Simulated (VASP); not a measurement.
# HgTe (P3_221) in VASP: single point with LDA

Aim: the single point of HgTe with LDA.

Program: VASP 6.6.1. These are calculated values, not measurements. Logs are shortened: lines on timing, memory, paths and dates and some standing lists are left out, and cuts for length are marked.

## 1. The cell of the first run

Symmetry: P3_221, No. 154, trigonal system. The conventional cell has a = 4.663 Å, b = 4.663 Å, c = 10.408 Å, α = 90.00°, β = 90.00°, γ = 120.00°. Within 3.7 Å of Hg (site symmetry 2) lie 6 Te at 2.72 to 3.68 Å. Within 3.7 Å of Te (site symmetry 2) lie 6 Hg at 2.72 to 3.68 Å.

## 2. Single point, LDA

File INCAR:

```
PREC     = Accurate       # precision mode
ENCUT    = 500            # plane-wave cutoff, eV
EDIFF    = 1E-6           # SCF threshold, eV
ISMEAR   = 1              # smearing method
SIGMA    = 0.15           # smearing width, eV
LREAL    = False          # projectors in reciprocal space
LASPH    = True           # aspherical terms in the spheres
NELM     = 120            # most SCF steps
ALGO     = Normal         # electronic algorithm
ISIF     = 2              # what is computed and relaxed
LWAVE    = False          # write WAVECAR
LCHARG   = True           # write CHGCAR
GGA      = CA             # functional
LELF     = True           # ELF
LVHAR    = True         
NBANDS   = 36             # bands
GGA_COMPAT= False
```

File KPOINTS:

```
regular mesh
0
Gamma
  4 4 2
```

File POSCAR:

```
HgTe
1.0
    4.6629260000      0.0000000000      0.0000000000
   -2.3314630000      4.0382120000      0.0000000000
    0.0000000000      0.0000000000     10.4080040000
Hg Te
3 3
Direct
    0.6883190000      0.6883190000      0.0000000000
    0.3116810000      0.0000000000      0.6666670000
    0.0000000000      0.3116810000      0.3333330000
    0.5137170000      0.5137170000      0.5000000000
    0.4862830000      0.0000000000      0.1666670000
    0.0000000000      0.4862830000      0.8333330000
```

Potentials or basis: VASP PAW LDA potentials, release 64 (Hg, Te).

On the command line:

```sh
$ cat potpaw_LDA.64/Hg/POTCAR potpaw_LDA.64/Te/POTCAR > POTCAR
$ mpirun -np 1 vasp_std > vasp.out
```

OUTCAR:

```text
PREC = Accurate
   ENCUT = 500
   EDIFF = 1E-6
   ISMEAR = 1
   LREAL = False
   LASPH = True
   NELM = 120
   ISIF = 2
   GGA = CA

 ion  position               nearest neighbor table
   1  0.688  0.688  0.000-   5 2.72   6 2.72   5 3.34   6 3.34   6 3.68   5 3.68
   2  0.312  0.000  0.667-   6 2.72   4 2.72   6 3.34   4 3.34   6 3.68   4 3.68
   3  0.000  0.312  0.333-   5 2.72   4 2.72   5 3.34   4 3.34   5 3.68   4 3.68
   4  0.514  0.514  0.500-   2 2.72   3 2.72   2 3.34   3 3.34   3 3.68   2 3.68
   5  0.486  0.000  0.167-   3 2.72   1 2.72   3 3.34   1 3.34   3 3.68   1 3.68
   6  0.000  0.486  0.833-   2 2.72   1 2.72   2 3.34   1 3.34   2 3.68   1 3.68

  LATTYP: Found a hexagonal cell.
 ALAT       =     4.6629260000
 C/A-ratio  =     2.2320757396

  Lattice vectors:

 A1 = (   4.6629260000,   0.0000000000,   0.0000000000)
 A2 = (  -2.3314630000,   4.0382120000,   0.0000000000)
 A3 = (   0.0000000000,   0.0000000000,  10.4080040000)

Analysis of symmetry for initial positions (statically):
=====================================================================
 Subroutine PRICEL returns:
 Original cell was already a primitive cell.

 Routine SETGRP: Setting up the symmetry group for a
 hexagonal supercell.

 Subroutine GETGRP returns: Found  6 space group operations
 (whereof  2 operations were pure point group operations)
 out of a pool of 24 trial point group operations.

The static configuration has the point symmetry C_2 .
 The point group associated with its full space group is D_3 .

Analysis of symmetry for dynamics (positions and initial velocities):
=====================================================================
 Subroutine PRICEL returns:
 Original cell was already a primitive cell.

 Routine SETGRP: Setting up the symmetry group for a
 hexagonal supercell.

 Subroutine GETGRP returns: Found  6 space group operations
 (whereof  2 operations were pure point group operations)
 out of a pool of 24 trial point group operations.

The dynamic configuration has the point symmetry C_2 .
 The point group associated with its full space group is D_3 .

 Subroutine INISYM returns: Found  6 space group operations
 (whereof  2 operations are pure point group operations),
 and found     1 'primitive' translations

----------------------------------------------------------------------------------------

                                     Primitive cell

  volume of cell :     195.9815

  direct lattice vectors                    reciprocal lattice vectors
     4.662926000  0.000000000  0.000000000     0.214457617  0.123817175  0.000000000
    -2.331463000  4.038212000  0.000000000     0.000000000  0.247634349  0.000000000
     0.000000000  0.000000000 10.408004000     0.000000000  0.000000000  0.096079902

  length of vectors
     4.662926000  4.662925678 10.408004000     0.247634332  0.247634349  0.096079902

  position of ions in fractional coordinates (direct lattice)
     0.688319000  0.688319000  0.000000000
     0.311681000  0.000000000  0.666667000
     0.000000000  0.311681000  0.333333000
     0.513717000  0.513717000  0.500000000
     0.486283000  0.000000000  0.166667000
     0.000000000  0.486283000  0.833333000

  ion indices of the primitive-cell ions
   primitive index   ion index
                 1           1
                 2           2
                 3           3
                 4           4
                 5           5
                 6           6

----------------------------------------------------------------------------------------

 KPOINTS: regular mesh

Automatic generation of k-mesh.
 Grid dimensions read from file:
 generate k-points for:    4    4    2

 Generating k-lattice:

  Cartesian coordinates                     Fractional coordinates (reciprocal lattice)
     0.053614404  0.030954294  0.000000000     0.250000000  0.000000000  0.000000000
     0.000000000  0.061908587  0.000000000     0.000000000  0.250000000  0.000000000
     0.000000000  0.000000000  0.048039951     0.000000000  0.000000000  0.500000000

  Length of vectors
     0.061908583  0.061908587  0.048039951

  Shift w.r.t. Gamma in fractional coordinates (k-lattice)
     0.000000000  0.000000000  0.000000000

 Subroutine IBZKPT returns following result:
 ===========================================

 Found      8 irreducible k-points:

 Following reciprocal coordinates:
            Coordinates               Weight
  0.000000  0.000000  0.000000      1.000000
  0.250000  0.000000  0.000000      6.000000
  0.500000  0.000000  0.000000      3.000000
  0.250000  0.250000  0.000000      6.000000
  0.000000  0.000000  0.500000      1.000000
  0.250000  0.000000  0.500000      6.000000
  0.500000  0.000000  0.500000      3.000000
  0.250000  0.250000  0.500000      6.000000
   k-points           NKPTS =      8   k-points in BZ     NKDIM =      8   number of bands    NBANDS=     36
   number of dos      NEDOS =    301   number of ions     NIONS =      6
   total plane-waves  NPLWV = 103680
   dimension x,y,z NGX =    36 NGY =   36 NGZ =   80
   dimension x,y,z NGXF=    72 NGYF=   72 NGZF=  160
   ions per type =               3   3
   NGX,Y,Z   is equivalent  to a cutoff of  12.83, 12.83, 12.78 a.u.
   NGXF,Y,Z  is equivalent  to a cutoff of  25.67, 25.67, 25.56 a.u.
 SYSTEM =  unknown system
   PREC   = accura    normal or accurate (medium, high low for compatibility)
   ISTART =      0    job   : 0-new  1-cont  2-samecut
   ICHARG =      2    charge: 1-file 2-atom 10-const
   ISPIN  =      1    spin polarized calculation?
   LNONCOLLINEAR =      F non collinear calculations
   LSORBIT =      F    spin-orbit coupling
   LASPH  =      T    aspherical Exc in radial PAW
   ENCUT  =  500.0 eV  36.75 Ry    6.06 a.u.   8.50  8.50 18.98*2*pi/ulx,y,z
   NELM   =    120;   NELMIN=  2; NELMDL= -5     # of ELM steps
   EDIFF  = 0.1E-05   stopping-criterion for ELM
   LREAL  =      F    real-space projection
   EDIFFG = 0.1E-04   stopping-criterion for IOM
   NSW    =      0    number of steps for IOM
   IBRION =     -1    ionic relax: 0-MD 1-quasi-New 2-CG
   NFREE  =      0    steps in history (QN), initial steepest desc. (CG)
   ISIF   =      2    stress and relaxation
   ISYM   =      2    0-nonsym 1-usesym 2-fastsym
   POTIM  = 0.5000    time-step for ionic-motion
   TEBEG  =    0.0;   TEEND  =   0.0 temperature during run
   PSTRESS=    0.0 pullay stress
   NELECT =      54.0000    total number of electrons
   NUPDOWN=      -1.0000    fix difference up-down
   EMIN   =  10.00;   EMAX   =-10.00  energy-range for DOS
   EFERMI =   0.00;   METHOD = LEGACY
   ISMEAR =     1;   SIGMA  =   0.15  broadening in eV -4-tet -1-fermi 0-gaus
   EFERMI_NEDOS =   21; number of points for ismear=-14 and -15
   IALGO  =     38    algorithm
   IMIX   =      4    mixing-type and parameters
     AMIX     =   0.40;   BMIX     =  1.00
     AMIX_MAG =   1.60;   BMIX_MAG =  1.00
  volume/ion in A,a.u.               =      32.66       220.42
  Fermi-wavevector in a.u.,A,eV,Ry     =   1.065290  2.013106 15.440464  1.134842
  Thomas-Fermi vector in A             =   2.200836
   LORBIT       =      0    0 simple, 1 ext, 2 COOP (PROOUT), +10 PAW based schemes
   GGA     = CA    functional components
   LHFCALC =     F    Hartree Fock is set to
   AEXX    =    0.0000 exact exchange contribution
   IVDW    =     0    specifies the selected vdW correction
   LEPSILON=     F    determine dielectric tensor
   LRPA    =     F    only Hartree local field effects (RPA)
 non-spin polarized calculation
 Methfessel and Paxton  Order N= 1 SIGMA  =   0.15
  energy-cutoff  :      500.00
  volume of cell :      195.98
 maximum number of plane-waves:      5018
 NGX is ok and might be reduce to    36
   NGX = 17   NGY = 17   NGZ = 37

 number of electron      54.0000001 magnetization

 Free energy of the ion-electron system (eV)
  ---------------------------------------------------
  ext. energy  EPLUGINS =         0.00000000
  ---------------------------------------------------
  free energy    TOTEN  =       -14.58041770 eV

  energy without entropy =      -14.58117808  energy(sigma->0) =      -14.58067116

 E-fermi :   3.1472     XC(G=0):  -9.4104

 val. band max:        3.0405161918   @ k =   0.0000   0.0000   0.5000
 cond. band min:       3.6360725888   @ k =   0.0000   0.0000   0.0000
 fundamental gap:      0.5955563970
 Fermi energy:         3.1472488167

 k-point     1 :       0.0000    0.0000    0.0000
  band No.  band energies     occupation
      1      -8.8803      2.00000
      2      -8.0287      2.00000
      3      -8.0286      2.00000
      4      -4.2694      2.00000
      5      -4.2694      2.00000
      6      -4.0059      2.00000
[... 28 lines left out ...]
     35       7.4531      0.00000
     36       8.1698      0.00000

 k-point     2 :       0.2500    0.0000    0.0000
  band No.  band energies     occupation
      1      -8.6155      2.00000
      2      -8.0008      2.00000
      3      -7.9220      2.00000
      4      -4.3021      2.00000
      5      -4.2753      2.00000
      6      -3.9622      2.00000
[... 28 lines left out ...]
     35       7.9546      0.00000
     36       8.4193      0.00000

 k-point     3 :       0.5000    0.0000    0.0000
  band No.  band energies     occupation
      1      -8.2546      2.00000
      2      -8.0321      2.00000
      3      -7.8121      2.00000
      4      -4.2602      2.00000
      5      -4.2130      2.00000
      6      -3.9782      2.00000
[... 28 lines left out ...]
     35       8.6995      0.00000
     36       9.1154      0.00000
[... 118 lines left out ...]
 k-point     7 :       0.5000    0.0000    0.5000
  band No.  band energies     occupation
      1      -8.2362      2.00000
      2      -8.0742      2.00000
      3      -7.7847      2.00000
      4      -4.5254      2.00000
      5      -3.9967      2.00000
      6      -3.9021      2.00000
[... 28 lines left out ...]
     35       8.7429      0.00000
     36       9.7514      0.00000

 k-point     8 :       0.2500    0.2500    0.5000
  band No.  band energies     occupation
      1      -8.1957      2.00000
      2      -8.1343      2.00000
      3      -7.7711      2.00000
      4      -4.5254      2.00000
      5      -3.9059      2.00000
      6      -3.8873      2.00000
[... 28 lines left out ...]
     35       8.3676      0.00000
     36       8.6230      0.00000

------------------------ aborting loop because EDIFF is reached ----------------------------------------

  FORCE on cell =-STRESS in cart. coord.  units (eV):
  Direction    XX          YY          ZZ          XY          YZ          ZX
  --------------------------------------------------------------------------------------
  -------------------------------------------------------------------------------------
  Total       -3.2284249     -3.2284243     -3.8291585      0.0000000      0.0000000      0.0000000
  in kB      -26.3928438    -26.3928389    -31.3039278      0.0000000      0.0000000      0.0000000
  external PRESSURE =     -28.0298702 kB  Pullay stress =       0.0000000 kB

 VOLUME and BASIS-vectors are now :
 -----------------------------------------------------------------------------
  energy-cutoff  :      500.00
  volume of cell :      195.98
      direct lattice vectors                 reciprocal lattice vectors
     4.662926000  0.000000000  0.000000000     0.214457617  0.123817175  0.000000000
    -2.331463000  4.038212000  0.000000000     0.000000000  0.247634349  0.000000000
     0.000000000  0.000000000 10.408004000     0.000000000  0.000000000  0.096079902

 POSITION                                       TOTAL-FORCE (eV/Angst)
 -----------------------------------------------------------------------------------
      1.60479      2.77958      0.00000        -0.019893     -0.034455     -0.000000
      1.45335      0.00000      6.93867         0.039786      0.000000      0.000000
     -0.72667      1.25863      3.46933        -0.019893      0.034455     -0.000000
      1.19771      2.07450      5.20400        -0.037838     -0.065537     -0.000000
      2.26750      0.00000      1.73467         0.075676      0.000000      0.000000
     -1.13375      1.96371      8.67333        -0.037838      0.065537     -0.000000
 -----------------------------------------------------------------------------------
    total drift:                               -0.001342      0.001917     -0.000021

  FREE ENERGIE OF THE ION-ELECTRON SYSTEM (eV)
  ---------------------------------------------------
  free  energy   TOTEN  =       -14.5804177035 eV

  energy  without entropy=      -14.5811780783  energy(sigma->0) =      -14.58067116
```

Run time: 73 s. Hardware: 1 thread of Intel Xeon 8481C, shared host; peak memory 0.26 GiB.

What came out:

```
Free energy            : -14.5804 eV
Pressure               : -2.8 GPa
Largest force          : 0.076 eV/Å
Band gap on the k mesh : 0.60 eV (least direct gap 0.77 eV)
```

Forces on the atoms (eV/Å):
```
Hg  -0.020 -0.034  0.000
Hg   0.040  0.000  0.000
Hg  -0.020  0.034  0.000
Te  -0.038 -0.066  0.000
Te   0.076  0.000  0.000
Te  -0.038  0.066  0.000
```

Stress tensor (GPa, compression positive):
```
-2.64  0.00  0.00
 0.00 -2.64  0.00
 0.00  0.00 -3.13
```

Caveat: spin-orbit coupling is left out, which moves the levels of the heavy elements.
